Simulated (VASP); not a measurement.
TlBi, 2 atoms in the cell. Symmetry: Pm-3m, No. 221, cubic system. The conventional cell has a = 4.095 Å, b = 4.095 Å, c = 4.095 Å, α = 90.00°, β = 90.00°, γ = 90.00°. Tl (site symmetry m-3m) has 8 Bi at 3.55 Å and 6 Tl at 4.10 Å within 4.7 Å. Bi (site symmetry m-3m) has 8 Tl at 3.55 Å and 6 Bi at 4.10 Å within 4.7 Å. 

- Program: VASP 6.6.1
- Task: single point
- Functional: LDA
- Potentials or basis: VASP PAW LDA potentials, release 64 (Tl_d, Bi_d)
- Cutoff: 500 eV
- k mesh: 7 × 7 × 7
- Occupations: fermi-dirac, width 0.1 eV
- Spin: no spin polarisation
- Dipole correction: no
- Further INCAR settings: ALGO = Normal; EDIFF = 1e-06; NBANDS = 21

Potentials or basis: VASP PAW LDA potentials, release 64 (Tl_d, Bi_d).

Run with:

```bash
$ cat potpaw_LDA.64/Tl_d/POTCAR potpaw_LDA.64/Bi_d/POTCAR > POTCAR
$ mpirun -np 1 vasp_std > vasp.out
```

Hardware: 1 thread of Intel Xeon 8481C, with other jobs on the host.

How long does it take, and how much memory?

It took 12 s on 1 thread of Intel Xeon 8481C, with other jobs on the host, peak memory 0.16 GiB. Counts: scf iterations 10, k points 20.
